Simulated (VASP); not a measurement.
## Si: relaxation of the atoms with LDA

System: Si, a slab with vacuum.

```
Si
1.0
     3.81975    0.00000    0.00000
    -1.90988    3.30800    0.00000
     0.00000    0.00000   25.13614
Si
8
Direct
  0.33333 0.66667 0.29838
  0.00000 0.00000 0.32939
  0.00000 0.00000 0.42245
  0.66667 0.33333 0.45347
  0.66667 0.33333 0.54653
  0.33333 0.66667 0.57755
  0.33333 0.66667 0.67061
  0.00000 0.00000 0.70162
```

```
Program                : VASP 6.6.1
Task                   : relaxation of the atoms
Functional             : LDA
Potentials or basis    : VASP PAW LDA potentials, release 64 (Si)
Cutoff                 : 520 eV
k mesh                 : 9 × 9 × 1
Occupations            : gaussian, width 0.05 eV
Spin                   : no spin polarisation
Dipole correction      : yes
Further INCAR settings : ALGO = Normal; EDIFF = 1e-06; IBRION = 2; EDIFFG = -0.02; NSW = 80
```

* Energy gained by relaxing: 10.5 meV/atom
* Ionic steps: 11
* Largest force after relaxing: 0.019 eV/Å
* Band gap on the k mesh: zero (bands 16 and 17 overlap by 0.31 eV)

Forces in eV/Å, atoms in the order of the input:
```
Si   0.000  0.000  0.004
Si   0.000  0.000  0.010
Si   0.000  0.000 -0.019
Si   0.000  0.000  0.003
Si   0.000  0.000 -0.003
Si   0.000  0.000  0.019
Si   0.000  0.000 -0.010
Si   0.000  0.000 -0.004
```

Step by step:
| step | energy change (eV) | largest force (eV/Å) | pressure (GPa) |
| --- | --- | --- | --- |
| 1 | 0.0000 | 0.7418 | -0.34 |
| 2 | -0.0605 | 0.3011 | -0.23 |
| 3 | -0.0658 | 0.2493 | -0.18 |
| 4 | -0.0659 | 0.2621 | -0.18 |
| 5 | -0.0749 | 0.1309 | -0.13 |
| 6 | -0.0783 | 0.1372 | -0.07 |
| 7 | -0.0804 | 0.0413 | -0.03 |
| 8 | -0.0805 | 0.0417 | -0.02 |
| 9 | -0.0812 | 0.0359 | 0.00 |
| 10 | -0.0829 | 0.0254 | 0.08 |
| 11 | -0.0843 | 0.0186 | 0.23 |

Final structure:
```xyz
8
Lattice="3.8198 0.0000 0.0000 -1.9099 3.3080 0.0000 0.0000 0.0000 25.1361" Properties=species:S:1:pos:R:3 pbc="T T T"
Si    0.0000    2.2053    7.6169
Si    3.8198    0.0000    8.2584
Si    3.8198    0.0000   10.6310
Si    1.9099    1.1027   11.3937
Si    1.9099    1.1027   13.7424
Si    0.0000    2.2053   14.5051
Si    0.0000    2.2053   16.8777
Si    0.0000    0.0000   17.5192
```

Levels at points of the mesh, in eV from the Fermi level:
```
           k point  band 12  band 13  band 14  band 15  band 16  band 17  band 18  band 19  band 20  band 21
(0.00, 0.00, 0.00)    -0.70    -0.70    -0.32    -0.32    -0.18     0.80     1.48     1.80     2.55     2.75
```

Run time: 14 min on 1 thread of Intel(R) Xeon(R) Processor (Emerald Rapids) (shared host), peak memory 0.31 GiB.
